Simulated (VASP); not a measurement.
Here is a VASP 6.6.1 calculation.

The input INCAR:

```
PREC = Accurate
ENCUT = 400
EDIFF = 1E-6
ISMEAR = 0
SIGMA = 0.05
LREAL = False
LASPH = True
NELM = 120
ALGO = Normal
ISIF = 2
LWAVE = False
LCHARG = False
LDIPOL = True
IDIPOL = 3
DIPOL = 0.5 0.5 0.368
GGA = PE
IVDW = 12
NBANDS = 26
GGA_COMPAT = False
NELMDL = -8
```

The input KPOINTS:

```
regular mesh
0
Gamma
  6 6 1
```

File POSCAR:

```
GaSb
1.0
    4.3491655207      0.0000000000      0.0000000000
   -2.1745827604      3.7664878262      0.0000000000
    0.0000000000      0.0000000000     18.9102906451
Ga Sb
2 2
Direct
    0.3333333333      0.6666666667      0.2752546442
    0.8888888889      0.1111111111      0.4976280281
    0.6666666667      0.3333333333      0.2379656709
    0.5555555556      0.4444444444      0.4603390549
```

Potentials or basis: VASP PAW PBE potentials, release 64 (Ga_d, Sb).

Launch:

```sh
$ cat potpaw_PBE.64/Ga_d/POTCAR potpaw_PBE.64/Sb/POTCAR > POTCAR
$ mpirun -np 1 vasp_std > vasp.out
```

Question: What does it give for the band gap on the k mesh?

Answer: 0.38 eV (least direct gap 0.58 eV).

Question: Predict the largest force.

Answer: 0.233 eV/Å.

Forces in eV/Å, atoms in the order of the input:
```
Ga   0.008 -0.004  0.185
Ga   0.038 -0.022  0.110
Sb   0.067 -0.039 -0.102
Sb  -0.113  0.065 -0.193
```

Caveat: the cell differs from its parent crystal (layers slid over each other); semilocal functionals underestimate gaps, and a narrow one can read as zero; spin-orbit coupling is left out, which moves the levels of the heavy elements.

Cost: the PBE+D3(BJ) single point behind this (4 atoms in its input) took 2.2 min of wall time on one MPI rank of Intel Xeon (Emerald Rapids). The host was shared, so the time is rough.
